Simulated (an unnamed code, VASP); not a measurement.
# One calculation of Al3As2, two programs

File INCAR:

```
SYSTEM = Al3As2
ALGO = Normal ; EDIFF = 1E-7
EDIFFG = -0.01 ; ENCUT = 500
GGA = PE ; GGA_COMPAT = .False.
IBRION = 2 ; ISIF = 3
ISMEAR = 0 ; LASPH = .True.
LCHARG = .False. ; LREAL = .False.
LWAVE = .False. ; NELM = 120
NELMIN = 4 ; NSW = 100
PREC = Accurate ; SIGMA = 0.1
```

The input KPOINTS:

```
k-points
0
Gamma
  6 6 6
  0 0 0
```

File POSCAR:

```
Al3As2
1.0
    6.1528384949      0.0000000000      0.0000000000
    0.0000000000      6.1528384949      0.0000000000
    0.0000000000      0.0000000000      6.1528384949
Al As
6 4
Direct
    0.0000000000      0.5000000000      0.5000000000
    0.0000000000      0.5000000000      0.0000000000
    0.5000000000      0.0000000000      0.5000000000
    0.0000000000      0.0000000000      0.5000000000
    0.5000000000      0.0000000000      0.0000000000
    0.5000000000      0.5000000000      0.0000000000
    0.2500000000      0.2500000000      0.2500000000
    0.2500000000      0.7500000000      0.7500000000
    0.7500000000      0.7500000000      0.2500000000
    0.7500000000      0.2500000000      0.7500000000
```

Input for the unnamed code:

```yaml
crystal:
  lattice:
    - [6.1528384949, 0.0, 0.0]
    - [0.0, 6.1528384949, 0.0]
    - [0.0, 0.0, 6.1528384949]
  atoms:
    - { symbol: Al, position: [0.0, 0.5, 0.5] }
    - { symbol: Al, position: [0.0, 0.5, 0.0] }
    - { symbol: Al, position: [0.5, 0.0, 0.5] }
    - { symbol: Al, position: [0.0, 0.0, 0.5] }
    - { symbol: Al, position: [0.5, 0.0, 0.0] }
    - { symbol: Al, position: [0.5, 0.5, 0.0] }
    - { symbol: As, position: [0.25, 0.25, 0.25] }
    - { symbol: As, position: [0.25, 0.75, 0.75] }
    - { symbol: As, position: [0.75, 0.75, 0.25] }
    - { symbol: As, position: [0.75, 0.25, 0.75] }
basis:
  ecutwfc: 420
kpoints:
  mp_grid: { grid: [6, 6, 6] }
hamiltonian:
  xc: pbe
scf:
  occupations: { method: gaussian, width: 0.1 }
output:
  forces: true
  stress: true
  eigenvalues: true
relax:
  adjacent_minimum: "off"
  f_tol: 0.01
  max_steps: 80
  cell: { stress_tol: 0.05 }
```

Alike in both runs: task relaxation of cell and atoms; functional PBE; k mesh 6 × 6 × 6; occupations gaussian, width 0.1 eV; no spin polarisation.

```csv
,VASP,unnamed code
version,VASP 6.6.1,unnamed code
potentials or method,"VASP PAW PBE potentials, release 64 (Al, As)","scalar-relativistic, plane waves, PAW"
plane-wave cutoff (eV),500,420
valence electrons in the cell,38,78
```

```tsv
	VASP	unnamed code	unnamed code less VASP
gap on the k mesh at the Fermi level, each at its own relaxed structure (eV)	none	none	-
relaxed volume (Å³/atom)	23.14	23.08	-0.052
relaxed length of the cell vector where the two differ most in proportion (Å)	6.139	6.134	-0.0046
```

A gap of «none» marks a metal or a gap that the smearing closes. VASP's potentials hold 38 valence electrons a cell and the unnamed code's 78, so a difference there can come from the potentials and not from the codes.

Cost of the runs:

|  | unnamed code | VASP |
| --- | --- | --- |
| wall time | 24 s | not given |
| run on | 1 thread | 1 core |
| processor | Intel Xeon 6975P-C (Granite Rapids) | virtual AMD Turin |
| launch command | `dft run input.yaml --threads 1 --pin off --max-ram 2560MiB --backend cpu --events-out ev --progress --plain --runs-dir out` | `mpirun -np 1 vasp_std > vasp.out` |

Each time is that of a single run on a shared host, so it is rough. The unnamed code's time covers its whole relaxation, of 3 steps. The unnamed code was a development build.
